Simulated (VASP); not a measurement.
# Co (P6_3/mmc) in VASP: further runs

Co is run at these levels: PBE; tasks: single point.

Everything below comes from runs of VASP 6.6.1. Logs are shortened: lines on timing, memory, paths and dates and some standing lists are left out, and cuts for length are marked.

### 1 The cell of the first run

It takes space group P6_3/mmc (No. 194, hexagonal). The conventional cell has a = 2.510 Å, b = 2.510 Å, c = 4.074 Å, α = 90.00°, β = 90.00°, γ = 120.00°. Within 3.3 Å of Co (site symmetry -6m2) lie 12 Co at 2.50 to 2.51 Å.

### 2 Single point, PBE, non-collinear spin, typed start

The input, INCAR:

```
PREC = Accurate ; ENCUT = 600
EDIFF = 1E-6 ; ISMEAR = 0
SIGMA = 0.1 ; LREAL = F
LASPH = T ; NELM = 200
ALGO = Normal ; ISIF = 2
LWAVE = F ; LCHARG = F
LNONCOLLINEAR = T ; MAGMOM = 1.774 0 0.306 -1.774 0 0.306
LORBIT = 11 ; LMAXMIX = 4
GGA = PE ; NBANDS = 30
GGA_COMPAT = F
```

The input, KPOINTS:

```
regular mesh
0
Gamma
  4 4 2
```

The input, POSCAR:

```
Co
1.0
    2.5097816839      0.0000000000      0.0000000000
   -1.2548908420      2.1735346959      0.0000000000
    0.0000000000      0.0000000000      4.0735148272
Co
2
Direct
    0.3333333330      0.6666666670      0.2500000000
    0.6666666670      0.3333333330      0.7500000000
```

Potentials or basis: VASP PAW PBE potentials, release 64 (Co).

Run with:

```
$ cat potpaw_PBE.64/Co/POTCAR > POTCAR
$ mpirun -np 1 vasp_ncl > vasp.out
```

OUTCAR:

```text
PREC = Accurate
   ENCUT = 600
   EDIFF = 1E-6
   ISMEAR = 0
   LREAL = F
   LASPH = T
   NELM = 200
   ISIF = 2
   LNONCOLLINEAR = T
   LORBIT = 11
   GGA = PE

 ion  position               nearest neighbor table
   1  0.333  0.667  0.250-   2 2.50   2 2.50   2 2.50   2 2.50   2 2.50   2 2.50
   2  0.667  0.333  0.750-   1 2.50   1 2.50   1 2.50   1 2.50   1 2.50   1 2.50

  LATTYP: Found a hexagonal cell.
 ALAT       =     2.5097816839
 C/A-ratio  =     1.6230554448

  Lattice vectors:

 A1 = (   2.5097816839,   0.0000000000,   0.0000000000)
 A2 = (  -1.2548908420,   2.1735346959,   0.0000000000)
 A3 = (   0.0000000000,   0.0000000000,   4.0735148272)

Analysis of symmetry for initial positions (statically):
=====================================================================
 Subroutine PRICEL returns:
 Original cell was already a primitive cell.

 Routine SETGRP: Setting up the symmetry group for a
 hexagonal supercell.

 Subroutine GETGRP returns: Found 24 space group operations
 (whereof 12 operations were pure point group operations)
 out of a pool of 24 trial point group operations.

The static configuration has the point symmetry D_3d.
 The point group associated with its full space group is D_6h.

Analysis of symmetry for dynamics (positions and initial velocities):
=====================================================================
 Subroutine PRICEL returns:
 Original cell was already a primitive cell.

 Routine SETGRP: Setting up the symmetry group for a
 hexagonal supercell.

 Subroutine GETGRP returns: Found 24 space group operations
 (whereof 12 operations were pure point group operations)
 out of a pool of 24 trial point group operations.

The dynamic configuration has the point symmetry D_3d.
 The point group associated with its full space group is D_6h.

Analysis of structural, dynamic, and magnetic symmetry:
=====================================================================
 Subroutine PRICEL returns:
 Original cell was already a primitive cell.

 Routine SETGRP: Setting up the symmetry group for a
 hexagonal supercell.

 Subroutine GETGRP returns: Found  2 space group operations
 (whereof  1 operations were pure point group operations)
 out of a pool of 24 trial point group operations.

The overall configuration has the point symmetry C_1 .
 The point group associated with its full space group is C_2 .

 Subroutine INISYM returns: Found  2 space group operations
 (whereof  1 operations are pure point group operations),
 and found     1 'primitive' translations

----------------------------------------------------------------------------------------

                                     Primitive cell

  volume of cell :      22.2214

  direct lattice vectors                    reciprocal lattice vectors
     2.509781684  0.000000000  0.000000000     0.398441030  0.230040036  0.000000000
    -1.254890842  2.173534696  0.000000000     0.000000000  0.460080072  0.000000000
     0.000000000  0.000000000  4.073514827     0.000000000  0.000000000  0.245488244

  length of vectors
     2.509781684  2.509781684  4.073514827     0.460080072  0.460080072  0.245488244

  position of ions in fractional coordinates (direct lattice)
     0.333333333  0.666666667  0.250000000
     0.666666667  0.333333333  0.750000000

  ion indices of the primitive-cell ions
   primitive index   ion index
                 1           1
                 2           2

----------------------------------------------------------------------------------------

 KPOINTS: regular mesh

Automatic generation of k-mesh.
 Grid dimensions read from file:
 generate k-points for:    4    4    2

 Generating k-lattice:

  Cartesian coordinates                     Fractional coordinates (reciprocal lattice)
     0.099610258  0.057510009  0.000000000     0.250000000  0.000000000  0.000000000
     0.000000000  0.115020018  0.000000000     0.000000000  0.250000000  0.000000000
     0.000000000  0.000000000  0.122744122     0.000000000  0.000000000  0.500000000

  Length of vectors
     0.115020018  0.115020018  0.122744122

  Shift w.r.t. Gamma in fractional coordinates (k-lattice)
     0.000000000  0.000000000  0.000000000

 Subroutine IBZKPT returns following result:
 ===========================================

 Found     20 irreducible k-points:

 Following reciprocal coordinates:
            Coordinates               Weight
  0.000000  0.000000  0.000000      1.000000
  0.250000  0.000000  0.000000      2.000000
  0.000000  0.250000  0.000000      2.000000
 -0.250000  0.250000  0.000000      2.000000
  0.500000  0.000000  0.000000      1.000000
  0.000000  0.500000  0.000000      1.000000
[... 12 lines left out ...]
 -0.250000  0.500000  0.500000      2.000000
  0.500000  0.250000  0.500000      2.000000
   k-points           NKPTS =     20   k-points in BZ     NKDIM =     20   number of bands    NBANDS=     30
   number of dos      NEDOS =    301   number of ions     NIONS =      2
   total plane-waves  NPLWV =  14400
   dimension x,y,z NGX =    20 NGY =   20 NGZ =   36
   dimension x,y,z NGXF=    40 NGYF=   40 NGZF=   72
   ions per type =               2
   NGX,Y,Z   is equivalent  to a cutoff of  13.25, 13.25, 14.69 a.u.
   NGXF,Y,Z  is equivalent  to a cutoff of  26.50, 26.50, 29.38 a.u.
 SYSTEM =  unknown system
   PREC   = accura    normal or accurate (medium, high low for compatibility)
   ISTART =      0    job   : 0-new  1-cont  2-samecut
   ICHARG =      2    charge: 1-file 2-atom 10-const
   ISPIN  =      1    spin polarized calculation?
   LNONCOLLINEAR =      T non collinear calculations
   LSORBIT =      F    spin-orbit coupling
   LASPH  =      T    aspherical Exc in radial PAW
   ENCUT  =  600.0 eV  44.10 Ry    6.64 a.u.   5.01  5.01  8.14*2*pi/ulx,y,z
   NELM   =    200;   NELMIN=  2; NELMDL= -5     # of ELM steps
   EDIFF  = 0.1E-05   stopping-criterion for ELM
   LREAL  =      F    real-space projection
   EDIFFG = 0.1E-04   stopping-criterion for IOM
   NSW    =      0    number of steps for IOM
   IBRION =     -1    ionic relax: 0-MD 1-quasi-New 2-CG
   NFREE  =      0    steps in history (QN), initial steepest desc. (CG)
   ISIF   =      2    stress and relaxation
   ISYM   =      2    0-nonsym 1-usesym 2-fastsym
   POTIM  = 0.5000    time-step for ionic-motion
   TEBEG  =    0.0;   TEEND  =   0.0 temperature during run
   PSTRESS=    0.0 pullay stress
   NELECT =      18.0000    total number of electrons
   NUPDOWN=      -1.0000    fix difference up-down
   EMIN   =  10.00;   EMAX   =-10.00  energy-range for DOS
   EFERMI =   0.00;   METHOD = LEGACY
   ISMEAR =     0;   SIGMA  =   0.10  broadening in eV -4-tet -1-fermi 0-gaus
   EFERMI_NEDOS =   21; number of points for ismear=-14 and -15
   IALGO  =     38    algorithm
   IMIX   =      4    mixing-type and parameters
     AMIX     =   0.40;   BMIX     =  1.00
     AMIX_MAG =   1.60;   BMIX_MAG =  1.00
  volume/ion in A,a.u.               =      11.11        74.98
  Fermi-wavevector in a.u.,A,eV,Ry     =   1.526072  2.883858 31.686555  2.328896
  Thomas-Fermi vector in A             =   2.634156
   LORBIT       =     11    0 simple, 1 ext, 2 COOP (PROOUT), +10 PAW based schemes
   GGA     = PE    functional components
   LHFCALC =     F    Hartree Fock is set to
   AEXX    =    0.0000 exact exchange contribution
   IVDW    =     0    specifies the selected vdW correction
   LEPSILON=     F    determine dielectric tensor
   LRPA    =     F    only Hartree local field effects (RPA)
 Gauss-broadening in eV      SIGMA  =   0.10
  energy-cutoff  :      600.00
  volume of cell :       22.22
 maximum number of plane-waves:      1506
   NGX =  9   NGY =  9   NGZ = 17

 number of electron      17.9999999 magnetization      -0.0000000     -0.0000000     -0.2953243

 number of electron      17.9999999 magnetization       0.0000000      0.0000000      0.1782832

 number of electron      17.9999999 magnetization       0.0000000      0.0000000     -0.2847314

 number of electron      17.9999999 magnetization      -0.0000000      0.0000000     -0.2503699

 Free energy of the ion-electron system (eV)
  ---------------------------------------------------
  ext. energy  EPLUGINS =         0.00000000
  ---------------------------------------------------
  free energy    TOTEN  =       -13.70872736 eV

  energy without entropy =      -13.69073052  energy(sigma->0) =      -13.69972894

 E-fermi :   9.9042     XC(G=0): -13.2780

 val. band max:        9.8508569006   @ k =   0.2500   0.2500   0.0000
 cond. band min:       9.9488367069   @ k =  -0.2500   0.2500   0.0000
 fundamental gap:      0.0979798063
 Fermi energy:         9.9042442482

 k-point     1 :       0.0000    0.0000    0.0000
  band No.  band energies     occupation
      1       1.1331      1.00000
      2       1.1465      1.00000
      3       5.3193      1.00000
      4       5.3658      1.00000
      5       8.0175      1.00000
      6       8.0766      1.00000
[... 649 lines left out ...]
     29      21.3916      0.00000
     30      21.3916      0.00000

------------------------ aborting loop because EDIFF is reached ----------------------------------------

  FORCE on cell =-STRESS in cart. coord.  units (eV):
  Direction    XX          YY          ZZ          XY          YZ          ZX
  --------------------------------------------------------------------------------------
  -------------------------------------------------------------------------------------
  Total       -2.8100958     -2.8102284     -1.6931409      0.0002500      0.0000000      0.0000000
  in kB     -202.6095339   -202.6190982   -122.0764420      0.0180276      0.0000000      0.0000000
  external PRESSURE =    -175.7683580 kB  Pullay stress =       0.0000000 kB

 VOLUME and BASIS-vectors are now :
 -----------------------------------------------------------------------------
  energy-cutoff  :      600.00
  volume of cell :       22.22
      direct lattice vectors                 reciprocal lattice vectors
     2.509781684  0.000000000  0.000000000     0.398441030  0.230040036  0.000000000
    -1.254890842  2.173534696  0.000000000     0.000000000  0.460080072  0.000000000
     0.000000000  0.000000000  4.073514827     0.000000000  0.000000000  0.245488244

 POSITION                                       TOTAL-FORCE (eV/Angst)
 -----------------------------------------------------------------------------------
     -0.00000      1.44902      1.01838         0.000268      0.000116      0.000000
      1.25489      0.72451      3.05514        -0.000268     -0.000116      0.000000
 -----------------------------------------------------------------------------------
    total drift:                               -0.000000      0.000000      0.000021

  FREE ENERGIE OF THE ION-ELECTRON SYSTEM (eV)
  ---------------------------------------------------
  free  energy   TOTEN  =       -13.7087273591 eV

  energy  without entropy=      -13.6907305205  energy(sigma->0) =      -13.69972894

 total charge

# of ion       s       p       d       tot
------------------------------------------
    1        0.468   0.487   7.273   8.228
    2        0.468   0.487   7.273   8.228
--------------------------------------------------
tot          0.937   0.973  14.547  16.457

 magnetization (x)

# of ion       s       p       d       tot
------------------------------------------
    1       -0.000  -0.000  -0.001  -0.002
    2        0.000   0.000   0.001   0.002
--------------------------------------------------
tot          0.000   0.000   0.000   0.000

 magnetization (y)

# of ion       s       p       d       tot
------------------------------------------
    1       -0.000  -0.000  -0.000  -0.000
    2        0.000   0.000   0.000   0.000
--------------------------------------------------
tot          0.000   0.000   0.000   0.000

 magnetization (z)

# of ion       s       p       d       tot
------------------------------------------
    1        0.002   0.006  -0.164  -0.156
    2        0.002   0.006  -0.164  -0.156
--------------------------------------------------
tot          0.004   0.013  -0.328  -0.311
```

It took 5 min on 1 thread of Intel Xeon 8481C, shared host; peak memory 0.22 GiB.

What came out:

```yaml
Free_energy: -13.7087 eV
Pressure: -17.6 GPa
Band_gap_on_the_k_mesh: zero (bands 18 and 19 overlap by 0.96 eV)
Net_moment: 0.25 μB per cell
Valence_electrons_inside_the_program's_atomic_spheres: Co 8.23
```

Stress tensor (GPa, compression positive):
```
-20.26   0.00   0.00
  0.00 -20.26   0.00
  0.00   0.00 -12.21
```

Moments on the atoms (μB; x, y, z):
```
Co   0.00  0.00 -0.16
Co   0.00  0.00 -0.16
```

Caveat: the k points lie up to 0.77 Å⁻¹ apart, too coarse for converged energies and pressures of a metal.

### 3 Single point, PBE, non-collinear spin, typed start

The input, INCAR:

```
ALGO = Normal
EDIFF = 1E-6
ENCUT = 600
GGA = PE
GGA_COMPAT = False
ISIF = 2
ISMEAR = 0
LASPH = True
LCHARG = False
LMAXMIX = 4
LNONCOLLINEAR = True
LORBIT = 11
LREAL = False
LWAVE = False
MAGMOM = 0 0 1.8 0 0 1.8
NBANDS = 30
NELM = 200
PREC = Accurate
SIGMA = 0.1
```

The input, KPOINTS:

```
k-points
0
Gamma
  4 4 2
```

POSCAR is that of step 2.

Potentials or basis: VASP PAW PBE potentials, release 64 (Co).

Run with:

```
$ cat potpaw_PBE.64/Co/POTCAR > POTCAR
$ mpirun -np 1 vasp_ncl > vasp.out
```

It took 2 min on 1 thread of AMD EPYC, shared host; peak memory 0.17 GiB.

It converged, with:

- Free energy: -14.0369 eV
- Pressure: -3.9 GPa
- Band gap on the k mesh: zero (bands 18 and 19 overlap by 2.13 eV)
- Net moment: 3.37 μB per cell
- Valence electrons inside the program's atomic spheres: Co 8.23

Stress tensor (GPa, compression positive):
```
-5.16  0.00  0.00
 0.00 -5.16  0.00
 0.00  0.00 -1.51
```

Levels at points of the mesh, in eV from the Fermi level:
| k point | band 14 | band 15 | band 16 | band 17 | band 18 | band 19 | band 20 | band 21 | band 22 | band 23 |
| --- | --- | --- | --- | --- | --- | --- | --- | --- | --- | --- |
| (0.00, 0.00, 0.00) | -0.82 | -0.80 | -0.80 | -0.53 | -0.53 | -0.14 | -0.14 | -0.09 | -0.09 | 1.08 |
| (0.50, 0.00, 0.00) | -0.72 | -0.59 | -0.58 | -0.49 | 1.20 | 1.22 | 1.32 | 1.36 | 2.56 | 3.18 |
| (0.00, 0.00, 0.50) | -1.11 | -1.11 | -1.11 | -0.93 | -0.93 | -0.93 | -0.93 | 0.75 | 0.75 | 0.75 |
| (0.50, 0.00, 0.50) | -0.64 | 0.01 | 0.01 | 0.34 | 0.34 | 1.29 | 1.29 | 1.53 | 1.53 | 2.21 |

Moments on the atoms (μB; x, y, z):
```
Co  0.00 0.00 1.70
Co  0.00 0.00 1.70
```

Caveat: the k points lie up to 0.77 Å⁻¹ apart, too coarse for converged energies and pressures of a metal.

The gap in the log of VASP goes by the Fermi energy; the results here count the filled bands.